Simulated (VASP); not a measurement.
# Fe (P6_3/mmc) in VASP: further runs

The runs below take Fe through relaxation of cell and atoms, single point, with PBEsol, PBEsol+U, PBE.

Program: VASP 6.6.1. These are calculated values, not measurements. Logs are shortened: lines on timing, memory, paths and dates and some standing lists are left out, and cuts for length are marked.

### Step 1. The cell of the first run

The structure is hexagonal, space group P6_3/mmc (No. 194). The conventional cell has a = 2.434 Å, b = 2.434 Å, c = 3.842 Å, α = 90.00°, β = 90.00°, γ = 120.00°. Within 3.1 Å of Fe (site symmetry -6m2) lie 12 Fe at 2.38 to 2.43 Å.

### Step 2. Relaxation of cell and atoms, PBEsol, collinear spin, ferromagnetic start, target pressure 2 GPa, at which the enthalpy is minimised

File INCAR:

```
ALGO     = Normal         # electronic algorithm
EDIFF    = 1E-6           # SCF threshold, eV
EDIFFG   = -0.01          # ionic threshold
ENCUT    = 600            # plane-wave cutoff, eV
GGA      = PS             # functional
IBRION   = 2              # ionic algorithm
ISIF     = 3              # what is computed and relaxed
ISMEAR   = -1             # smearing method
ISPIN    = 2              # spin polarisation
LASPH    = True           # aspherical terms in the spheres
LCHARG   = False          # write CHGCAR
LMAXMIX  = 4              # l up to which the mixer works
LORBIT   = 11             # projections on sites
LREAL    = False          # projectors in reciprocal space
LWAVE    = False          # write WAVECAR
MAGMOM   = 3 3            # initial moments
NELM     = 150            # most SCF steps
NSW      = 60             # ionic steps
PREC     = Accurate       # precision mode
PSTRESS  = 20.0         
SIGMA    = 0.05           # smearing width, eV
```

File KPOINTS:

```
k-points
0
Gamma
  12 12 7
```

File POSCAR:

```
Fe
1.0
    2.4341575853      0.0000000000      0.0000000000
   -1.2170787927      2.1080423057      0.0000000000
    0.0000000000      0.0000000000      3.8419344700
Fe
2
Direct
    0.6666666667      0.3333333333      0.7500000000
    0.3333333333      0.6666666667      0.2500000000
```

Potentials or basis: VASP PAW PBE potentials, release 64 (Fe).

Started as:

```console
cat potpaw_PBE.64/Fe/POTCAR > POTCAR
mpirun -np 1 vasp_std > vasp.out
```

OUTCAR:

```text
EDIFF = 1E-6
   EDIFFG = -0.01
   ENCUT = 600
   GGA = PS
   IBRION = 2
   ISIF = 3
   ISMEAR = -1
   ISPIN = 2
   LASPH = True
   LORBIT = 11
   LREAL = False
   NELM = 150
   NSW = 60
   PREC = Accurate
   PSTRESS = 20.0

 ion  position               nearest neighbor table
   1  0.667  0.333  0.750-   2 2.38   2 2.38   2 2.38   2 2.38   2 2.38   2 2.38
   2  0.333  0.667  0.250-   1 2.38   1 2.38   1 2.38   1 2.38   1 2.38   1 2.38

  LATTYP: Found a hexagonal cell.
 ALAT       =     2.4341575853
 C/A-ratio  =     1.5783425417

  Lattice vectors:

 A1 = (   2.4341575853,   0.0000000000,   0.0000000000)
 A2 = (  -1.2170787927,   2.1080423057,   0.0000000000)
 A3 = (   0.0000000000,   0.0000000000,   3.8419344700)

Analysis of symmetry for initial positions (statically):
=====================================================================
 Subroutine PRICEL returns:
 Original cell was already a primitive cell.

 Routine SETGRP: Setting up the symmetry group for a
 hexagonal supercell.

 Subroutine GETGRP returns: Found 24 space group operations
 (whereof 12 operations were pure point group operations)
 out of a pool of 24 trial point group operations.

The static configuration has the point symmetry D_3d.
 The point group associated with its full space group is D_6h.

Analysis of symmetry for dynamics (positions and initial velocities):
=====================================================================
 Subroutine PRICEL returns:
 Original cell was already a primitive cell.

 Routine SETGRP: Setting up the symmetry group for a
 hexagonal supercell.

 Subroutine GETGRP returns: Found 24 space group operations
 (whereof 12 operations were pure point group operations)
 out of a pool of 24 trial point group operations.

The dynamic configuration has the point symmetry D_3d.
 The point group associated with its full space group is D_6h.

Analysis of structural, dynamic, and magnetic symmetry:
=====================================================================
 Subroutine PRICEL returns:
 Original cell was already a primitive cell.

 Routine SETGRP: Setting up the symmetry group for a
 hexagonal supercell.

 Subroutine GETGRP returns: Found 24 space group operations
 (whereof 12 operations were pure point group operations)
 out of a pool of 24 trial point group operations.

The overall configuration has the point symmetry D_3d.
 The point group associated with its full space group is D_6h.

 Subroutine INISYM returns: Found 24 space group operations
 (whereof 12 operations are pure point group operations),
 and found     1 'primitive' translations

----------------------------------------------------------------------------------------

                                     Primitive cell

  volume of cell :      19.7141

  direct lattice vectors                    reciprocal lattice vectors
     2.434157585  0.000000000  0.000000000     0.410819746  0.237186891  0.000000000
    -1.217078793  2.108042306  0.000000000     0.000000000  0.474373781  0.000000000
     0.000000000  0.000000000  3.841934470     0.000000000  0.000000000  0.260285543

  length of vectors
     2.434157585  2.434157585  3.841934470     0.474373781  0.474373781  0.260285543

  position of ions in fractional coordinates (direct lattice)
     0.666666667  0.333333333  0.750000000
     0.333333333  0.666666667  0.250000000

  ion indices of the primitive-cell ions
   primitive index   ion index
                 1           1
                 2           2

----------------------------------------------------------------------------------------

 KPOINTS: k-points

Automatic generation of k-mesh.
 Grid dimensions read from file:
 generate k-points for:   12   12    7

 Generating k-lattice:

  Cartesian coordinates                     Fractional coordinates (reciprocal lattice)
     0.034234979  0.019765574  0.000000000     0.083333333 -0.000000000  0.000000000
     0.000000000  0.039531148  0.000000000     0.000000000  0.083333333  0.000000000
     0.000000000  0.000000000  0.037183649     0.000000000  0.000000000  0.142857143

  Length of vectors
     0.039531148  0.039531148  0.037183649

  Shift w.r.t. Gamma in fractional coordinates (k-lattice)
     0.000000000  0.000000000  0.000000000

 Subroutine IBZKPT returns following result:
 ===========================================

 Found     76 irreducible k-points:

 Following reciprocal coordinates:
            Coordinates               Weight
  0.000000  0.000000  0.000000      1.000000
  0.083333  0.000000  0.000000      6.000000
  0.166667  0.000000  0.000000      6.000000
  0.250000  0.000000  0.000000      6.000000
  0.333333  0.000000  0.000000      6.000000
  0.416667  0.000000  0.000000      6.000000
[... 16 lines left out ...]
  0.250000  0.000000  0.142857     12.000000
  0.333333  0.000000  0.142857     12.000000
 [... further k-points ...]
[... 58 lines left out ...]

 number of electron      15.9999994 magnetization      -0.0019685

 number of electron      15.9999994 magnetization       0.0009575

 Free energy of the ion-electron system (eV)
  ---------------------------------------------------
  ext. energy  EPLUGINS =         0.00000000
  ---------------------------------------------------
  free energy    TOTEN  =       -17.88223011 eV

  energy without entropy =      -17.86278902  energy(sigma->0) =      -17.87250956

------------------------ aborting loop because EDIFF is reached ----------------------------------------

  FORCE on cell =-STRESS in cart. coord.  units (eV):
  Direction    XX          YY          ZZ          XY          YZ          ZX
  --------------------------------------------------------------------------------------
  -------------------------------------------------------------------------------------
  Total       -0.3043473     -0.3043473     -0.1087360      0.0000000      0.0000000      0.0000000
  in kB      -24.7344358    -24.7344358     -8.8370266      0.0000000      0.0000000      0.0000000
  external PRESSURE =     -39.4352994 kB  Pullay stress =      20.0000000 kB
[... 185 lines left out ...]
--------------------------------------- Ionic step        6  -------------------------------------------

 number of electron      15.9999995 magnetization       0.0000040

 number of electron      15.9999995 magnetization      -0.0000023

 Free energy of the ion-electron system (eV)
  ---------------------------------------------------
  ext. energy  EPLUGINS =         0.00000000
  ---------------------------------------------------
  free energy    TOTEN  =       -17.88257382 eV

  energy without entropy =      -17.86353264  energy(sigma->0) =      -17.87305323

 E-fermi :   7.2963     XC(G=0): -14.2195

 val. band max:        7.2926802355   @ k =   0.3333   0.2500   0.2857
 cond. band min:       7.3210871619   @ k =   0.4167   0.0833   0.4286
 fundamental gap:      0.0284069264
 Fermi energy:         7.2963057544

 spin component 1

 k-point     1 :       0.0000    0.0000    0.0000
  band No.  band energies     occupation
      1      -1.9557      1.00000
      2       2.0324      1.00000
      3       5.5002      1.00000
      4       5.5002      1.00000
      5       5.6245      1.00000
      6       5.9994      1.00000
      7       5.9994      1.00000
      8       6.3819      1.00000
      9       6.3819      1.00000
     10       7.7672      0.00008
     11       8.0395      0.00000
     12       8.0395      0.00000
     13      16.4625      0.00000
     14      29.5521      0.00000
     15      33.3433      0.00000
[... 397 lines left out ...]
 k-point    24 :       0.3333    0.0000    0.1429
  band No.  band energies     occupation
      1       1.4937      1.00000
      2       2.9542      1.00000
      3       3.4456      1.00000
      4       4.4135      1.00000
      5       5.5359      1.00000
      6       5.5707      1.00000
      7       6.1559      1.00000
      8       7.4713      0.02933
      9       7.5675      0.00439
     10       7.6629      0.00065
     11       8.3095      0.00000
     12      13.4201      0.00000
     13      18.0654      0.00000
     14      19.8630      0.00000
     15      24.8029      0.00000

 [... further k-points ...]

 spin component 2

 k-point     1 :       0.0000    0.0000    0.0000
  band No.  band energies     occupation
      1      -1.9557      1.00000
      2       2.0324      1.00000
      3       5.5002      1.00000
      4       5.5002      1.00000
      5       5.6245      1.00000
      6       5.9994      1.00000
      7       5.9994      1.00000
      8       6.3819      1.00000
      9       6.3819      1.00000
     10       7.7672      0.00008
     11       8.0395      0.00000
     12       8.0395      0.00000
     13      16.4625      0.00000
     14      29.5521      0.00000
     15      33.3433      0.00000
[... 397 lines left out ...]
 k-point    24 :       0.3333    0.0000    0.1429
  band No.  band energies     occupation
      1       1.4937      1.00000
      2       2.9542      1.00000
      3       3.4456      1.00000
      4       4.4135      1.00000
      5       5.5359      1.00000
      6       5.5707      1.00000
      7       6.1559      1.00000
      8       7.4713      0.02933
      9       7.5675      0.00439
     10       7.6629      0.00065
     11       8.3095      0.00000
     12      13.4201      0.00000
     13      18.0654      0.00000
     14      19.8630      0.00000
     15      24.8029      0.00000

 [... further k-points ...]
[... 5 lines left out ...]
  --------------------------------------------------------------------------------------
  -------------------------------------------------------------------------------------
  Total        0.2332380      0.2332380      0.2319599     -0.0000000     -0.0000000      0.0000000
  in kB       19.1867967     19.1867967     19.0816619     -0.0000000     -0.0000000      0.0000000
  external PRESSURE =      -0.8482482 kB  Pullay stress =      20.0000000 kB
[... 17 lines left out ...]
  FREE ENERGIE OF THE ION-ELECTRON SYSTEM (eV)
  ---------------------------------------------------
  free  energy   TOTEN  =       -17.8825738220 eV

  energy  without entropy=      -17.8635326359  energy(sigma->0) =      -17.87305323

  enthalpy is  TOTEN    =       -17.6394504301 eV   P V=        0.2431233919

 reached required accuracy - stopping structural energy minimisation

 total charge

# of ion       s       p       d       tot
------------------------------------------
    1        0.562   0.688   6.388   7.638
    2        0.562   0.688   6.388   7.638
--------------------------------------------------
tot          1.124   1.376  12.777  15.277

 magnetization (x)

# of ion       s       p       d       tot
------------------------------------------
    1        0.000   0.000   0.000   0.000
    2        0.000   0.000   0.000   0.000
--------------------------------------------------
tot          0.000   0.000   0.000   0.000
```

Run time: 65 s. Hardware: 1 thread of Intel Xeon 6975P-C (Granite Rapids), shared host; peak memory 0.17 GiB.

Results:

```yaml
Free_energy: -17.8826 eV
Relaxed_volume: 9.74 Å³/atom
Relaxed_cell: a = 2.421 Å, b = 2.421 Å, c = 3.836 Å, α = 90.00°, β = 90.00°, γ = 120.00°
Space_group_after_relaxing_to_0.05_Å: P6_3/mmc (No. 194)
Energy_change_on_relaxing_the_enthalpy_is_what_falls: -0.2 meV/atom
Ionic_steps: 6
Pressure_after_relaxing: 1.9 GPa
Band_gap_on_the_k_mesh: zero (filled and empty bands overlap)
Net_moment: 0.00 μB per cell
Valence_electrons_inside_the_program's_atomic_spheres: Fe 7.64
```

Step by step:
```csv
step,energy change (eV),largest force (eV/Å),pressure (GPa),volume (Å³)
1,0.0000,0.0000,-1.94,19.71
2,0.0160,0.0000,10.01,19.03
3,-0.0002,0.0000,2.10,19.47
4,-0.0002,0.0000,1.94,19.47
5,-0.0003,0.0000,1.91,19.48
6,-0.0003,0.0000,1.92,19.48
```

Final structure:
```yaml
crystal:
  lattice:
    - [2.42135, 0.00000, 0.00000]
    - [-1.21068, 2.09695, 0.00000]
    - [0.00000, 0.00000, 3.83584]
  atoms:
    - { symbol: Fe, position: [0.66667, 0.33333, 0.75000] }
    - { symbol: Fe, position: [0.33333, 0.66667, 0.25000] }
```

Levels at points of the mesh, in eV from the Fermi level:
Spin up:
```
           k point  band 4  band 5  band 6  band 7  band 8  band 9  band 10  band 11  band 12  band 13
(0.00, 0.00, 0.00)   -1.80   -1.67   -1.30   -1.30   -0.91   -0.91     0.47     0.74     0.74     9.17
(0.50, 0.00, 0.00)   -2.18   -2.11   -1.66   -1.17    0.86    1.10     1.13     2.81     5.06    11.63
```
Spin down:
```tsv
k point	band 4	band 5	band 6	band 7	band 8	band 9	band 10	band 11	band 12	band 13
(0.00, 0.00, 0.00)	-1.80	-1.67	-1.30	-1.30	-0.91	-0.91	0.47	0.74	0.74	9.17
(0.50, 0.00, 0.00)	-2.18	-2.11	-1.66	-1.17	0.86	1.10	1.13	2.81	5.06	11.63
```

Caveat: the starting moments collapsed, and a magnetic state may lie lower; the cell is relaxed towards a set pressure, so the enthalpy falls and the energy may rise; the PAW data sets were made with another functional, which shifts forces and pressure a little.

### Step 3. Single point, PBEsol+U

File INCAR:

```
SYSTEM = Fe
ALGO = Fast
EDIFF = 1E-6
ENCUT = 520
GGA = PS
ISIF = 2
ISMEAR = -1
LASPH = .True.
LCHARG = .False.
LDAU = .True.
LDAUJ = 0
LDAUL = 2
LDAUPRINT = 1
LDAUTYPE = 2
LDAUU = 4
LMAXMIX = 4
LREAL = .False.
LWAVE = .False.
NBANDS = 15
NELM = 150
PREC = Accurate
SIGMA = 0.05
```

File KPOINTS:

```
k-points
0
Gamma
  10 10 5
  0 0 0
```

POSCAR is that of step 2.

Potentials or basis: VASP PAW PBE potentials, release 64 (Fe).

Started as:

```console
cat potpaw_PBE.64/Fe/POTCAR > POTCAR
mpirun -np 1 vasp_std > vasp.out
```

Wall time 11 s (1 thread of Intel Xeon 6975P-C, shared host); peak memory 0.13 GiB.

It converged, with:

* Free energy: -8.7276 eV
* Pressure: -13.3 GPa
* Band gap on the k mesh: zero (band 8 reaches 7.67 eV, above the bottom of band 9 at 5.62 eV)

Stress tensor (GPa, compression positive):
```
-11.89   0.00   0.00
  0.00 -11.89   0.00
  0.00   0.00 -16.03
```

Levels at points of the mesh, in eV from the Fermi level:
```tsv
k point	band 5	band 6	band 7	band 8	band 9	band 10	band 11	band 12
(0.00, 0.00, 0.00)	-1.57	-1.29	-1.29	-1.00	-1.00	0.66	0.66	0.94
(0.50, 0.00, 0.00)	-1.91	-1.64	-1.07	0.83	1.05	1.07	2.94	5.22
```

Eigenvalues of the final occupation matrices:
```csv
site,spin,trace,eigenvalues
site 1 d,1,3.25,0.63 0.65 0.65 0.66 0.66
site 1 d,2,3.25,0.63 0.65 0.65 0.66 0.66
site 2 d,1,3.25,0.63 0.65 0.65 0.66 0.66
site 2 d,2,3.25,0.63 0.65 0.65 0.66 0.66
```

Caveat: the PAW data sets were made with another functional, which shifts forces and pressure a little; the run has no spin polarisation; U without spin polarisation on a metal has little footing; the U is typed as a test and isn't derived for this compound. Spin polarisation is off, so any magnetic state and its effect on volume and gap are missing.

### Step 4. Single point, PBE, collinear spin, ferromagnetic start (volume scaled by 1.02)

File INCAR:

```
SYSTEM = Fe
  ALGO = Normal
  EDIFF = 1E-6
  ENCUT = 520
  GGA = PE
  ISIF = 2
  ISMEAR = -1
  ISPIN = 2
  LASPH = .TRUE.
  LCHARG = .FALSE.
  LMAXMIX = 4
  LORBIT = 11
  LREAL = .FALSE.
  LWAVE = .FALSE.
  MAGMOM = 3 3
  NBANDS = 19
  NELM = 150
  PREC = Accurate
  SIGMA = 0.05
```

File KPOINTS:

```
k-points
0
G
  12 12 7
  0 0 0
```

File POSCAR:

```
Fe
1.0
    2.4502783040      0.0000000000      0.0000000000
   -1.2251391521      2.1220032576      0.0000000000
    0.0000000000      0.0000000000      3.8673784861
Fe
2
Direct
    0.6666666667      0.3333333333      0.7500000000
    0.3333333333      0.6666666667      0.2500000000
```

Started as:

```console
cat potpaw_PBE.64/Fe/POTCAR > POTCAR
mpirun -np 1 vasp_std > vasp.out
```

Run time: 36 s. Hardware: 1 thread of Intel Xeon 6975P-C, shared host; peak memory 0.17 GiB.

Results (log left out):

| Item | Value |
| --- | --- |
| Free energy | -16.3181 eV |
| Pressure | 3.6 GPa |
| Band gap on the k mesh | zero (filled and empty bands overlap) |
| Net moment | 0.00 μB per cell |
| Valence electrons inside the program's atomic spheres | Fe 7.55 |

Stress tensor (GPa, compression positive):
```
3.00 0.00 0.00
0.00 3.00 0.00
0.00 0.00 4.68
```

Levels at points of the mesh, in eV from the Fermi level:
Spin up:
| k point | band 5 | band 6 | band 7 | band 8 | band 9 | band 10 | band 11 | band 12 |
| --- | --- | --- | --- | --- | --- | --- | --- | --- |
| (0.00, 0.00, 0.00) | -1.56 | -1.23 | -1.23 | -0.89 | -0.89 | 0.54 | 0.70 | 0.70 |
| (0.50, 0.00, 0.00) | -2.02 | -1.56 | -1.10 | 0.80 | 1.04 | 1.08 | 2.70 | 4.88 |
Spin down:
| k point | band 5 | band 6 | band 7 | band 8 | band 9 | band 10 | band 11 | band 12 |
| --- | --- | --- | --- | --- | --- | --- | --- | --- |
| (0.00, 0.00, 0.00) | -1.56 | -1.23 | -1.23 | -0.89 | -0.89 | 0.54 | 0.70 | 0.70 |
| (0.50, 0.00, 0.00) | -2.02 | -1.56 | -1.10 | 0.80 | 1.04 | 1.08 | 2.70 | 4.88 |

Caveat: the cell differs from its parent crystal (volume scaled by 1.02); the starting moments collapsed, and a magnetic state may lie lower.
